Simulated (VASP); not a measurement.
# Te2MoPtS2 (an interface model) in VASP: single point with PBEsol+D4

Aim: the single point of Te2MoPtS2 (an interface model) with PBEsol+D4.

All numbers are computed with VASP 6.6.1; they aren't measurements. Logs are shortened: lines on timing, memory, paths and dates and some standing lists are left out, and cuts for length are marked.

## (1) The cell of the first run

The cell holds layers of an interface, 6 atoms: a = 3.490 Å, b = 3.490 Å, c = 24.280 Å, α = 90.00°, β = 90.00°, γ = 120.00°.

## (2) Single point, PBEsol+D4

Contents of INCAR:

```
  PREC = Accurate
  ENCUT = 400
  EDIFF = 1E-6
  ISMEAR = 0
  SIGMA = 0.04
  LREAL = F
  LASPH = T
  NELM = 120
  ALGO = Normal
  ISIF = 2
  LWAVE = F
  LCHARG = F
  LDIPOL = T
  IDIPOL = 3
  DIPOL = 0.5 0.5 0.512
  GGA = PS
  IVDW = 13
  NBANDS = 33
  GGA_COMPAT = F
  NELMDL = -8
```

Contents of KPOINTS:

```
regular mesh
0
Gamma
  12 12 1
```

Contents of POSCAR:

```
Te2MoPtS2
1.0
    3.4897871160      0.0000000000      0.0000000000
   -1.7448935580      3.0222442963      0.0000000000
    0.0000000000      0.0000000000     24.2800000000
Te Mo S Pt
2 1 2 1
Direct
    0.6666666667      0.3333333333      0.2988320741
    0.6666666667      0.3333333333      0.4470924065
    0.3333333333      0.6666666667      0.3729374376
    0.6666666667      0.3333333333      0.5998335355
    0.0000000000      0.0000000000      0.7020699669
    0.3333333333      0.6666666667      0.6508985004
```

Potentials or basis: VASP PAW PBE potentials, release 64 (Te, Mo_sv, S, Pt).

Command:

```bash
$ cat potpaw_PBE.64/Te/POTCAR potpaw_PBE.64/Mo_sv/POTCAR potpaw_PBE.64/S/POTCAR potpaw_PBE.64/Pt/POTCAR > POTCAR
$ mpirun -np 1 vasp_std > vasp.out
```

OUTCAR:

```text
PREC = Accurate
   ENCUT = 400
   EDIFF = 1E-6
   ISMEAR = 0
   LREAL = F
   LASPH = T
   NELM = 120
   ISIF = 2
   GGA = PS
   IVDW = 13
   NELMDL = -8

 ion  position               nearest neighbor table
   1  0.667  0.333  0.299-   3 2.70   3 2.70   3 2.70   2 3.60
   2  0.667  0.333  0.447-   3 2.70   3 2.70   3 2.70   1 3.60
   3  0.333  0.667  0.373-   1 2.70   1 2.70   1 2.70   2 2.70   2 2.70   2 2.70
   4  0.667  0.333  0.600-   6 2.37   6 2.37   6 2.37
   5  0.000  0.000  0.702-   6 2.37   6 2.37   6 2.37
   6  0.333  0.667  0.651-   4 2.37   4 2.37   4 2.37   5 2.37   5 2.37   5 2.37

  LATTYP: Found a hexagonal cell.
 ALAT       =     3.4897871160
 C/A-ratio  =     6.9574444495

  Lattice vectors:

 A1 = (   3.4897871160,   0.0000000000,   0.0000000000)
 A2 = (  -1.7448935580,   3.0222442963,   0.0000000000)
 A3 = (   0.0000000000,   0.0000000000,  24.2800000000)

Analysis of symmetry for initial positions (statically):
=====================================================================
 Subroutine PRICEL returns:
 Original cell was already a primitive cell.

 Routine SETGRP: Setting up the symmetry group for a
 hexagonal supercell.

 Subroutine GETGRP returns: Found  6 space group operations
 (whereof  6 operations were pure point group operations)
 out of a pool of 24 trial point group operations.

The static configuration has the point symmetry C_3v.

Analysis of symmetry for dynamics (positions and initial velocities):
=====================================================================
 Subroutine PRICEL returns:
 Original cell was already a primitive cell.

 Routine SETGRP: Setting up the symmetry group for a
 hexagonal supercell.

 Subroutine GETGRP returns: Found  6 space group operations
 (whereof  6 operations were pure point group operations)
 out of a pool of 24 trial point group operations.

The dynamic configuration has the point symmetry C_3v.

 Subroutine INISYM returns: Found  6 space group operations
 (whereof  6 operations are pure point group operations),
 and found     1 'primitive' translations

----------------------------------------------------------------------------------------

                                     Primitive cell

  volume of cell :     256.0809

  direct lattice vectors                    reciprocal lattice vectors
     3.489787116  0.000000000  0.000000000     0.286550430  0.165439968  0.000000000
    -1.744893558  3.022244296  0.000000000     0.000000000  0.330879936  0.000000000
     0.000000000  0.000000000 24.280000000     0.000000000  0.000000000  0.041186161

  length of vectors
     3.489787116  3.489787116 24.280000000     0.330879936  0.330879936  0.041186161

  position of ions in fractional coordinates (direct lattice)
     0.666666667  0.333333333  0.298832074
     0.666666667  0.333333333  0.447092406
     0.333333333  0.666666667  0.372937438
     0.666666667  0.333333333  0.599833535
     0.000000000  0.000000000  0.702069967
     0.333333333  0.666666667  0.650898500

  ion indices of the primitive-cell ions
   primitive index   ion index
                 1           1
                 2           2
                 3           3
                 4           4
                 5           5
                 6           6

----------------------------------------------------------------------------------------

 KPOINTS: regular mesh

Automatic generation of k-mesh.
 Grid dimensions read from file:
 generate k-points for:   12   12    1

 Generating k-lattice:

  Cartesian coordinates                     Fractional coordinates (reciprocal lattice)
     0.023879203  0.013786664  0.000000000     0.083333333  0.000000000  0.000000000
     0.000000000  0.027573328  0.000000000     0.000000000  0.083333333  0.000000000
     0.000000000  0.000000000  0.041186161     0.000000000  0.000000000  1.000000000

  Length of vectors
     0.027573328  0.027573328  0.041186161

  Shift w.r.t. Gamma in fractional coordinates (k-lattice)
     0.000000000  0.000000000  0.000000000

 Subroutine IBZKPT returns following result:
 ===========================================

 Found     19 irreducible k-points:

 Following reciprocal coordinates:
            Coordinates               Weight
  0.000000  0.000000  0.000000      1.000000
  0.083333 -0.000000  0.000000      6.000000
  0.166667 -0.000000  0.000000      6.000000
  0.250000 -0.000000  0.000000      6.000000
  0.333333 -0.000000  0.000000      6.000000
  0.416667 -0.000000  0.000000      6.000000
[... 11 lines left out ...]
  0.333333  0.250000  0.000000     12.000000
  0.333333  0.333333  0.000000      2.000000
   k-points           NKPTS =     19   k-points in BZ     NKDIM =     19   number of bands    NBANDS=     33
   number of dos      NEDOS =    301   number of ions     NIONS =      6
   total plane-waves  NPLWV =  92160
   dimension x,y,z NGX =    24 NGY =   24 NGZ =  160
   dimension x,y,z NGXF=    48 NGYF=   48 NGZF=  320
   ions per type =               2   1   2   1
   NGX,Y,Z   is equivalent  to a cutoff of  11.43, 11.43, 10.96 a.u.
   NGXF,Y,Z  is equivalent  to a cutoff of  22.87, 22.87, 21.91 a.u.
 SYSTEM =  unknown system
   PREC   = accura    normal or accurate (medium, high low for compatibility)
   ISTART =      0    job   : 0-new  1-cont  2-samecut
   ICHARG =      2    charge: 1-file 2-atom 10-const
   ISPIN  =      1    spin polarized calculation?
   LNONCOLLINEAR =      F non collinear calculations
   LSORBIT =      F    spin-orbit coupling
   LASPH  =      T    aspherical Exc in radial PAW
   ENCUT  =  400.0 eV  29.40 Ry    5.42 a.u.   5.69  5.69 39.59*2*pi/ulx,y,z
   NELM   =    120;   NELMIN=  2; NELMDL= -8     # of ELM steps
   EDIFF  = 0.1E-05   stopping-criterion for ELM
   LREAL  =      F    real-space projection
   EDIFFG = 0.1E-04   stopping-criterion for IOM
   NSW    =      0    number of steps for IOM
   IBRION =     -1    ionic relax: 0-MD 1-quasi-New 2-CG
   NFREE  =      0    steps in history (QN), initial steepest desc. (CG)
   ISIF   =      2    stress and relaxation
   ISYM   =      2    0-nonsym 1-usesym 2-fastsym
   POTIM  = 0.5000    time-step for ionic-motion
   TEBEG  =    0.0;   TEEND  =   0.0 temperature during run
   PSTRESS=    0.0 pullay stress
   NELECT =      48.0000    total number of electrons
   NUPDOWN=      -1.0000    fix difference up-down
   EMIN   =  10.00;   EMAX   =-10.00  energy-range for DOS
   EFERMI =   0.00;   METHOD = LEGACY
   ISMEAR =     0;   SIGMA  =   0.04  broadening in eV -4-tet -1-fermi 0-gaus
   EFERMI_NEDOS =   21; number of points for ismear=-14 and -15
   IALGO  =     38    algorithm
   IMIX   =      4    mixing-type and parameters
     AMIX     =   0.40;   BMIX     =  1.00
     AMIX_MAG =   1.60;   BMIX_MAG =  1.00
  volume/ion in A,a.u.               =      42.68       288.02
  Fermi-wavevector in a.u.,A,eV,Ry     =   0.936906  1.770496 11.943106  0.877794
  Thomas-Fermi vector in A             =   2.063963
   LORBIT       =      0    0 simple, 1 ext, 2 COOP (PROOUT), +10 PAW based schemes
   GGA     = PS    functional components
   LHFCALC =     F    Hartree Fock is set to
   AEXX    =    0.0000 exact exchange contribution
   IVDW    =    13    specifies the selected vdW correction
   LEPSILON=     F    determine dielectric tensor
   LRPA    =     F    only Hartree local field effects (RPA)
 non-spin polarized calculation
 Gauss-broadening in eV      SIGMA  =   0.04
  energy-cutoff  :      400.00
  volume of cell :      256.08
 maximum number of plane-waves:      4673
 NGX is ok and might be reduce to    24
   NGX = 11   NGY = 11   NGZ = 79

 dipolmoment           0.000000      0.000000     -0.004268 electrons x Angstroem

 number of electron      48.0000005 magnetization

 dipolmoment           0.000000      0.000000      0.009123 electrons x Angstroem

 Free energy of the ion-electron system (eV)
  ---------------------------------------------------
  ext. energy  EPLUGINS =         0.00000000
  ---------------------------------------------------
  free energy    TOTEN  =       -36.52832964 eV

  energy without entropy =      -36.52832964  energy(sigma->0) =      -36.52832964

 E-fermi :   1.6763     XC(G=0):  -5.9004

 val. band max:        1.3222765865   @ k =   0.3333   0.3333   0.0000
 cond. band min:       1.9417430526   @ k =   0.2500  -0.0000   0.0000
 fundamental gap:      0.6194664661
 Fermi energy:         1.6763494637

 k-point     1 :       0.0000    0.0000    0.0000
  band No.  band energies     occupation
      1     -59.1867      2.00000
      2     -33.4074      2.00000
      3     -33.2515      2.00000
      4     -33.2515      2.00000
      5     -14.2134      2.00000
      6     -11.8750      2.00000
[... 25 lines left out ...]
     32       5.8263      0.00000
     33       6.1463      0.00000

 k-point     2 :       0.0833   -0.0000    0.0000
  band No.  band energies     occupation
      1     -59.1860      2.00000
      2     -33.4052      2.00000
      3     -33.2613      2.00000
      4     -33.2538      2.00000
      5     -14.1193      2.00000
      6     -11.8922      2.00000
[... 25 lines left out ...]
     32       6.0155      0.00000
     33       6.5636      0.00000
[... 574 lines left out ...]
     32       6.9207      0.00000
     33       7.3216      0.00000

 k-point    19 :       0.3333    0.3333    0.0000
  band No.  band energies     occupation
      1     -59.1741      2.00000
      2     -33.3707      2.00000
      3     -33.3610      2.00000
      4     -33.3421      2.00000
      5     -12.1450      2.00000
      6     -12.1108      2.00000
[... 25 lines left out ...]
     32       6.4596      0.00000
     33       7.1486      0.00000

------------------------ aborting loop because EDIFF is reached ----------------------------------------

 vacuum level on the upper side and lower side of the slab       (xc-potential included)        -0.065        -0.204

  DFT-D4 for vdW energy calculation

  Edisp (eV):   -1.34557

  FORCE on cell =-STRESS in cart. coord.  units (eV):
  Direction    XX          YY          ZZ          XY          YZ          ZX
  --------------------------------------------------------------------------------------
  -------------------------------------------------------------------------------------
  Total      -0.16289    -0.16289    -0.07182     0.00000     0.00000    -0.00000
  in kB      -1.01913    -1.01913    -0.44931     0.00000     0.00000    -0.00000
  external pressure =       -0.83 kB  Pullay stress =        0.00 kB

 VOLUME and BASIS-vectors are now :
 -----------------------------------------------------------------------------
  energy-cutoff  :      400.00
  volume of cell :      256.08
      direct lattice vectors                 reciprocal lattice vectors
     3.489787116  0.000000000  0.000000000     0.286550430  0.165439968  0.000000000
    -1.744893558  3.022244296  0.000000000     0.000000000  0.330879936  0.000000000
     0.000000000  0.000000000 24.280000000     0.000000000  0.000000000  0.041186161

 POSITION                                       TOTAL-FORCE (eV/Angst)
 -----------------------------------------------------------------------------------
      1.74489      1.00741      7.25564        -0.000000      0.000000     -0.030008
      1.74489      1.00741     10.85540         0.000000      0.000000      0.027518
     -0.00000      2.01483      9.05492        -0.000000     -0.000000     -0.002484
      1.74489      1.00741     14.56396        -0.000000      0.000000      0.024160
      0.00000      0.00000     17.04626         0.000000     -0.000000     -0.024490
     -0.00000      2.01483     15.80382         0.000000     -0.000000      0.005305
 -----------------------------------------------------------------------------------
    total drift:                                0.000000     -0.000000     -0.000629

  FREE ENERGIE OF THE ION-ELECTRON SYSTEM (eV)
  ---------------------------------------------------
  free  energy   TOTEN  =       -37.8739020532 eV

  energy  without entropy=      -37.8739020532  energy(sigma->0) =      -37.87390205

 vacuum level on the upper side and lower side of the slab         6.308         6.161
```

Wall time 2.8 min (1 thread of Intel Xeon (Emerald Rapids), shared host); peak memory 0.36 GiB.

What came out:

```
Free energy                : -37.8739 eV
Largest force              : 0.030 eV/Å
Band gap on the k mesh     : 0.62 eV (least direct gap 0.91 eV)
Dispersion energy per atom : -0.224 eV
```

Forces on the atoms (eV/Å):
```
Te   0.000  0.000 -0.030
Te   0.000  0.000  0.028
Mo   0.000  0.000 -0.002
S    0.000  0.000  0.024
S    0.000  0.000 -0.024
Pt   0.000  0.000  0.005
```

Levels at points of the mesh, in eV from the valence-band top:
```tsv
k point	band 20	band 21	band 22	band 23	band 24	band 25	band 26	band 27	band 28	band 29
(0.00, 0.00, 0.00)	-1.43	-1.43	-0.83	-0.83	-0.44	2.15	2.15	3.30	3.30	3.61
(0.50, 0.00, 0.00)	-2.81	-2.31	-1.61	-0.76	-0.19	1.55	1.77	1.86	1.90	3.41
```

Caveat: the PAW data sets were made with another functional, which shifts forces and pressure a little; spin-orbit coupling is left out, which moves the levels of the heavy elements.
